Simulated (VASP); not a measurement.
Write the native input for VASP 6.6.1 that does the following.

| Property | Result |
| --- | --- |
| Task | single point |
| Functional | PBE |
| Potentials or basis | VASP PAW PBE potentials, release 64 (Al) |
| Cutoff | 400 eV |
| k mesh | 6 × 6 × 6 |
| Occupations | gaussian, width 0.1 eV |
| Spin | no spin polarisation |
| Dipole correction | no |
| Further INCAR settings | ALGO = Normal; EDIFF = 1e-06; NBANDS = 8 |

The structure of Al lies in POSCAR:

```
Al
1.0
    4.4716853600      0.0000000000      0.0000000000
    0.0000000000      4.4716853600      0.0000000000
    0.0000000000      0.0000000000      4.4716853600
Al
1
Direct
    0.0000000000      0.0000000000      0.0000000000
```

One way to write it, as run:

INCAR

```
SYSTEM = Al
PREC     = Accurate       ! precision mode
ENCUT    = 400            ! plane-wave cutoff, eV
EDIFF    = 1E-6           ! SCF threshold, eV
ISMEAR   = 0              ! smearing method
SIGMA    = 0.1            ! smearing width, eV
LREAL    = .False.        ! projectors in reciprocal space
LASPH    = .True.         ! aspherical terms in the spheres
NELM     = 120            ! most SCF steps
ALGO     = Normal         ! electronic algorithm
ISIF     = 2              ! what is computed and relaxed
LWAVE    = .False.        ! write WAVECAR
LCHARG   = .False.        ! write CHGCAR
GGA      = PE             ! functional
NBANDS   = 8              ! bands
GGA_COMPAT= .False.
```

KPOINTS

```
regular mesh
0
Gamma
  6 6 6
  0 0 0
```

Potentials or basis: VASP PAW PBE potentials, release 64 (Al).

Command:

```bash
$ cat potpaw_PBE.64/Al/POTCAR > POTCAR
$ mpirun -np 1 vasp_std > vasp.out
```

It gave:

The pressure is -2.2 GPa.

Run time: 10 s on 1 thread of AMD EPYC 7R13, with other jobs on the host, peak memory 0.12 GiB.
